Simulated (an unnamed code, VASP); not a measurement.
# Ga3Se in VASP and in the unnamed code

```
CELL_PARAMETERS angstrom
4.43246 0.00000 0.00000
0.00000 4.43246 0.00000
0.00000 0.00000 4.43246
ATOMIC_POSITIONS crystal
Se 0.00000 0.00000 0.00000
Ga 0.50000 0.50000 0.00000
Ga 0.50000 0.00000 0.50000
Ga 0.00000 0.50000 0.50000
```

Alike in both runs: task single point; functional PBE-based screened hybrid with a share of 0.15 of exact exchange and HFSCREEN = 0.2078699; k mesh 4 × 4 × 4; occupations fermi-dirac, width 0.05 eV; no spin polarisation.

```csv
,VASP,unnamed code
version,VASP 6.6.1,unnamed code
potentials or method,"VASP PAW PBE potentials, release 64 (Se, Ga_d)",unnamed-code PAW
plane-wave cutoff (eV),520,420
valence electrons in the cell,45,55
```

The unnamed code gave:

- gap on the k mesh at the Fermi level (eV): none
- pressure (GPa): -0.6

Q: What did VASP give for the same quantities?

A: gap on the k mesh at the Fermi level (eV): none; pressure (GPa): -0.5.

VASP's potentials were made for PBE, not for PBE-based screened hybrid. A gap of «none» marks a metal or a gap that the smearing closes. VASP's potentials hold 45 valence electrons a cell and the unnamed code's 55, so a difference there can come from the potentials and not from the codes.

Run times:

|  | VASP | unnamed code |
| --- | --- | --- |
| wall time | not given | 60 s |
| run on | 4 cores (one MPI rank each) | 2 threads |
| processor | virtual AMD Turin | Intel Xeon at 2.5 GHz (Skylake/Cascade Lake) |
| launch command | `mpirun -np 4 vasp_std > vasp.out` | `dft run input.yaml --threads 2 --pin off --max-ram 5632MiB --backend cpu --events-out ev --progress --plain --runs-dir out` |

Each run was timed once on a shared host, so it is rough. A time includes anything else that the run computed. The unnamed code was a development build. These times show the scale of the cost.
